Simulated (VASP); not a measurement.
Wanted: the native input for a VASP 6.6.1 run.

```
Task                   : single point
Functional             : PBE
Potentials or basis    : VASP PAW PBE potentials, release 64 (B, N)
Cutoff                 : 600 eV
k mesh                 : 12 × 12 × 6
Occupations            : gaussian, width 0.05 eV
Spin                   : no spin polarisation
Dipole correction      : no
Further INCAR settings : ALGO = Normal; EDIFF = 1e-06; NBANDS = 16
```

The structure of BN lies in POSCAR:

```
BN
1.0
    2.4746966041      0.0000000000      0.0000000000
   -1.2373483020      2.1431501258      0.0000000000
    0.0000000000      0.0000000000      4.5016521391
B N
2 2
Direct
    0.6666666667      0.3333333333      0.9998058548
    0.3333333333      0.6666666667      0.4998058548
    0.6666666667      0.3333333333      0.6251941452
    0.3333333333      0.6666666667      0.1251941452
```

This cell differs from its parent crystal: ratio of the length along z to the lengths across it x 1.1, volume and fractional coordinates fixed.

These files were run (other wordings do the same):

INCAR

```
  PREC = Accurate
  ENCUT = 600
  EDIFF = 1E-6
  ISMEAR = 0
  SIGMA = 0.05
  LREAL = F
  LASPH = T
  NELM = 120
  ALGO = Normal
  ISIF = 2
  LWAVE = F
  LCHARG = F
  GGA = PE
  NBANDS = 16
  GGA_COMPAT = F
```

KPOINTS

```
regular mesh
0
Gamma
  12 12 6
```

Potentials or basis: VASP PAW PBE potentials, release 64 (B, N).

Launch:

```console
$ cat potpaw_PBE.64/B/POTCAR potpaw_PBE.64/N/POTCAR > POTCAR
$ mpirun -np 1 vasp_std > vasp.out
```

It gave:

- Pressure: 4.0 GPa
- Largest force: 0.326 eV/Å
- Band gap on the k mesh: 4.83 eV (least direct gap 5.44 eV)

Caveat: the stress differs along the axes, from -53 to 33 GPa.

Run time: 31 s on 1 thread of Intel(R) Xeon(R) Processor (Emerald Rapids), on a shared host, peak memory 0.15 GiB.
